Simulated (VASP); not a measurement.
# Ga2TeS5 (I4/mmm) in VASP: single point with PBE

Aim: the single point of Ga2TeS5 with PBE.

Everything below comes from runs of VASP 6.6.1. Logs are shortened: lines on timing, memory, paths and dates and some standing lists are left out, and cuts for length are marked.

## 1. The cell of the first run

The structure is tetragonal, space group I4/mmm (No. 139). Conventional cell: a = 5.357 Å, b = 5.357 Å, c = 10.993 Å, α = 90.00°, β = 90.00°, γ = 90.00°. Ga (site symmetry -4m2) has 6 S at 2.70 to 2.75 Å within 3.6 Å. Te (site symmetry 4/mmm) has 6 S at 2.68 to 3.10 Å within 3.5 Å. Within 3.6 Å of S (site symmetry mmm) lie 2 Te at 2.68 Å and 6 S at 2.68 to 3.60 Å and 2 Ga at 2.75 Å. S (site symmetry 4/mmm) has 6 S at 2.40 to 2.68 Å within 3.2 Å. S (site symmetry 4mm) has 1 S at 2.40 Å and 4 Ga at 2.70 Å and 1 Te at 3.10 Å within 3.2 Å.

The cell was generated, and may not be a known phase.

## 2. Single point, PBE

INCAR reads:

```
  PREC = Accurate
  ENCUT = 500
  EDIFF = 1E-6
  ISMEAR = 0
  SIGMA = 0.15
  LREAL = False
  LASPH = True
  NELM = 120
  ALGO = Normal
  ISIF = 2
  LWAVE = False
  LCHARG = True
  GGA = PE
  LELF = True
  LVHAR = True
  NBANDS = 41
  GGA_COMPAT = False
```

KPOINTS reads:

```
Automatic mesh
0
Gamma
  3 3 3
```

POSCAR reads:

```
Ga2TeS5
1.0
   -2.6783874571      2.6783874571      5.4966951324
    2.6783874571     -2.6783874571      5.4966951324
    2.6783874571      2.6783874571     -5.4966951324
Ga Te S
2 1 5
Direct
    0.7500000000      0.2500000000      0.5000000000
    0.2500000000      0.7500000000      0.5000000000
    0.0000000000      0.0000000000      0.0000000000
    0.5000000000      0.0000000000      0.5000000000
    0.0000000000      0.5000000000      0.5000000000
    0.5000000000      0.5000000000      0.0000000000
    0.7182861208      0.7182861208      0.0000000000
    0.2817138792      0.2817138792      0.0000000000
```

Potentials or basis: VASP PAW PBE potentials, release 64 (Ga_d, Te, S).

The run is started by

```console
cat potpaw_PBE.64/Ga_d/POTCAR potpaw_PBE.64/Te/POTCAR potpaw_PBE.64/S/POTCAR > POTCAR
mpirun -np 1 vasp_std > vasp.out
```

OUTCAR:

```text
PREC = Accurate
   ENCUT = 500
   EDIFF = 1E-6
   ISMEAR = 0
   LREAL = False
   LASPH = True
   NELM = 120
   ISIF = 2
   GGA = PE

 ion  position               nearest neighbor table
   1  0.750  0.250  0.500-   8 2.70   7 2.70   8 2.70   7 2.70   5 2.75   4 2.75
   2  0.250  0.750  0.500-   8 2.70   7 2.70   8 2.70   7 2.70   5 2.75   4 2.75
   3  0.000  0.000  0.000-   4 2.68   5 2.68   5 2.68   4 2.68   7 3.10   8 3.10
   4  0.500  0.000  0.500-   3 2.68   6 2.68   6 2.68   3 2.68   1 2.75   2 2.75
   5  0.000  0.500  0.500-   3 2.68   6 2.68   3 2.68   6 2.68   1 2.75   2 2.75
   6  0.500  0.500  0.000-   7 2.40   8 2.40   4 2.68   5 2.68   4 2.68   5 2.68
   7  0.718  0.718  0.000-   6 2.40   1 2.70   2 2.70   1 2.70   2 2.70   3 3.10
   8  0.282  0.282  0.000-   6 2.40   2 2.70   1 2.70   2 2.70   1 2.70   3 3.10

  LATTYP: Found a body centered tetragonal cell.
 ALAT       =     5.3567749142
 C/A-ratio  =     2.0522404695

  Lattice vectors:

 A1 = (  -2.6783874571,   2.6783874571,   5.4966951324)
 A2 = (   2.6783874571,  -2.6783874571,   5.4966951324)
 A3 = (   2.6783874571,   2.6783874571,  -5.4966951324)

Analysis of symmetry for initial positions (statically):
=====================================================================
 Subroutine PRICEL returns:
 Original cell was already a primitive cell.

 Routine SETGRP: Setting up the symmetry group for a
 body centered tetragonal supercell.

 Subroutine GETGRP returns: Found 16 space group operations
 (whereof 16 operations were pure point group operations)
 out of a pool of 16 trial point group operations.

The static configuration has the point symmetry D_4h.

Analysis of symmetry for dynamics (positions and initial velocities):
=====================================================================
 Subroutine PRICEL returns:
 Original cell was already a primitive cell.

 Routine SETGRP: Setting up the symmetry group for a
 body centered tetragonal supercell.

 Subroutine GETGRP returns: Found 16 space group operations
 (whereof 16 operations were pure point group operations)
 out of a pool of 16 trial point group operations.

The dynamic configuration has the point symmetry D_4h.

 Subroutine INISYM returns: Found 16 space group operations
 (whereof 16 operations are pure point group operations),
 and found     1 'primitive' translations

----------------------------------------------------------------------------------------

                                     Primitive cell

  volume of cell :     157.7279

[... 88 lines left out ...]
   ISYM   =      2    0-nonsym 1-usesym 2-fastsym
   POTIM  = 0.5000    time-step for ionic-motion
   TEBEG  =    0.0;   TEEND  =   0.0 temperature during run
   PSTRESS=    0.0 pullay stress
   NELECT =      62.0000    total number of electrons
   NUPDOWN=      -1.0000    fix difference up-down
   EMIN   =  10.00;   EMAX   =-10.00  energy-range for DOS
   EFERMI =   0.00;   METHOD = LEGACY
   ISMEAR =     0;   SIGMA  =   0.15  broadening in eV -4-tet -1-fermi 0-gaus
   EFERMI_NEDOS =   21; number of points for ismear=-14 and -15
   IALGO  =     38    algorithm
   IMIX   =      4    mixing-type and parameters
     AMIX     =   0.40;   BMIX     =  1.00
     AMIX_MAG =   1.60;   BMIX_MAG =  1.00
  volume/ion in A,a.u.               =      19.72       133.05
  Fermi-wavevector in a.u.,A,eV,Ry     =   1.199230  2.266217 19.567262  1.438153
  Thomas-Fermi vector in A             =   2.335098
   LORBIT       =      0    0 simple, 1 ext, 2 COOP (PROOUT), +10 PAW based schemes
   GGA     = PE    functional components
   LHFCALC =     F    Hartree Fock is set to
   AEXX    =    0.0000 exact exchange contribution
   IVDW    =     0    specifies the selected vdW correction
   LEPSILON=     F    determine dielectric tensor
   LRPA    =     F    only Hartree local field effects (RPA)
 non-spin polarized calculation
 Gauss-broadening in eV      SIGMA  =   0.15
  energy-cutoff  :      500.00
  volume of cell :      157.73
 maximum number of plane-waves:      4016
 NGX is ok and might be reduce to    50

 number of electron      62.0000002 magnetization

 Free energy of the ion-electron system (eV)
  ---------------------------------------------------
  ext. energy  EPLUGINS =         0.00000000
  ---------------------------------------------------
  free energy    TOTEN  =       -28.67797845 eV

  energy without entropy =      -28.63640410  energy(sigma->0) =      -28.65719127

 E-fermi :   6.3835     XC(G=0): -10.3130

 val. band max:        6.2317233214   @ k =   0.3333   0.3333   0.0000
 cond. band min:       6.4168389336   @ k =   0.3333   0.0000   0.0000
 fundamental gap:      0.1851156122
 Fermi energy:         6.3834642153

 k-point     1 :       0.0000    0.0000    0.0000
  band No.  band energies     occupation
      1      -9.4116      2.00000
      2      -8.6940      2.00000
      3      -8.6258      2.00000
      4      -8.4919      2.00000
      5      -8.4918      2.00000
      6      -8.4795      2.00000
[... 253 lines left out ...]
     40      11.0633      0.00000
     41      11.6153      0.00000

------------------------ aborting loop because EDIFF is reached ----------------------------------------

  FORCE on cell =-STRESS in cart. coord.  units (eV):
  Direction    XX          YY          ZZ          XY          YZ          ZX
  --------------------------------------------------------------------------------------
  -------------------------------------------------------------------------------------
  Total       -0.0448460     -0.0448460      0.2479368      0.0000000      0.0000000     -0.0000000
  in kB       -0.4555393     -0.4555393      2.5185071      0.0000000      0.0000000     -0.0000000
  external PRESSURE =       0.5358095 kB  Pullay stress =       0.0000000 kB

 VOLUME and BASIS-vectors are now :
 -----------------------------------------------------------------------------
  energy-cutoff  :      500.00
  volume of cell :      157.73
      direct lattice vectors                 reciprocal lattice vectors
    -2.678387457  2.678387457  5.496695132     0.000000000  0.186679488  0.090963750
     2.678387457 -2.678387457  5.496695132     0.186679488  0.000000000  0.090963750
     2.678387457  2.678387457 -5.496695132     0.186679488  0.186679488  0.000000000

 POSITION                                       TOTAL-FORCE (eV/Angst)
 -----------------------------------------------------------------------------------
     -0.00000      2.67839      2.74835        -0.000000     -0.000000      0.000000
      2.67839     -0.00000      2.74835        -0.000000     -0.000000      0.000000
      0.00000      0.00000      0.00000        -0.000000     -0.000000      0.000000
      0.00000      2.67839      0.00000        -0.000000     -0.000000      0.000000
      2.67839      0.00000      0.00000        -0.000000     -0.000000      0.000000
      0.00000      0.00000      5.49670        -0.000000     -0.000000      0.000000
      0.00000      0.00000      7.89640         0.000000      0.000000      0.008382
      0.00000      0.00000      3.09699         0.000000      0.000000     -0.008382
 -----------------------------------------------------------------------------------
    total drift:                               -0.000000     -0.000000      0.000000

  FREE ENERGIE OF THE ION-ELECTRON SYSTEM (eV)
  ---------------------------------------------------
  free  energy   TOTEN  =       -28.6779784470 eV

  energy  without entropy=      -28.6364041027  energy(sigma->0) =      -28.65719127
```

OSZICAR:

```text
N       E                     dE             d eps       ncg     rms          rms(c)
DAV:   1     0.565369066018E+03    0.56537E+03   -0.25737E+04   518   0.179E+03
DAV:   2     0.666511999925E+02   -0.49872E+03   -0.47061E+03   540   0.511E+02
DAV:   3    -0.229882225683E+02   -0.89639E+02   -0.85675E+02   607   0.152E+02
DAV:   4    -0.292192795904E+02   -0.62311E+01   -0.59808E+01   638   0.410E+01
DAV:   5    -0.294525375046E+02   -0.23326E+00   -0.23140E+00   662   0.769E+00    0.209E+01
DAV:   6    -0.286679052649E+02    0.78463E+00   -0.19661E+00   679   0.114E+01    0.122E+01
DAV:   7    -0.286848053383E+02   -0.16900E-01   -0.53532E-01   598   0.390E+00    0.549E+00
DAV:   8    -0.286777578109E+02    0.70475E-02   -0.81010E-02   600   0.174E+00    0.171E+00
DAV:   9    -0.286778413650E+02   -0.83554E-04   -0.15442E-02   672   0.744E-01    0.851E-01
DAV:  10    -0.286780514970E+02   -0.21013E-03   -0.24522E-03   664   0.292E-01    0.237E-01
DAV:  11    -0.286779657460E+02    0.85751E-04   -0.44351E-04   672   0.121E-01    0.159E-01
DAV:  12    -0.286779772728E+02   -0.11527E-04   -0.86384E-05   608   0.596E-02    0.349E-02
DAV:  13    -0.286779777998E+02   -0.52704E-06   -0.12857E-05   599   0.176E-02    0.275E-02
DAV:  14    -0.286779784470E+02   -0.64720E-06   -0.24278E-06   496   0.755E-03
   1 F= -.28677978E+02 E0= -.28657191E+02  d E =-.415743E-01
```

Wall time 72 s (1 thread of Intel Xeon 8481C, shared host); peak memory 0.35 GiB.

Results:

| Item | Value |
| --- | --- |
| Free energy | -28.6780 eV |
| Pressure | 0.1 GPa |
| Largest force | 0.008 eV/Å |
| Band gap on the k mesh | zero (bands 31 and 32 overlap by 0.52 eV) |

Forces in eV/Å, atoms in the order of the input:
```
Ga   0.000  0.000  0.000
Ga   0.000  0.000  0.000
Te   0.000  0.000  0.000
S    0.000  0.000  0.000
S    0.000  0.000  0.000
S    0.000  0.000  0.000
S    0.000  0.000  0.008
S    0.000  0.000 -0.008
```

Levels at points of the mesh, in eV from the Fermi level:
| k point | band 29 | band 30 | band 31 | band 32 | band 33 | band 34 |
| --- | --- | --- | --- | --- | --- | --- |
| (0.00, 0.00, 0.00) | -1.51 | -0.92 | -0.23 | 2.06 | 2.06 | 2.85 |

Caveat: the k points lie up to 0.43 Å⁻¹ apart, too coarse for converged energies and pressures of a metal; spin-orbit coupling is left out, which moves the levels of the heavy elements.

The gap in the log of VASP goes by the Fermi energy; the results here count the filled bands.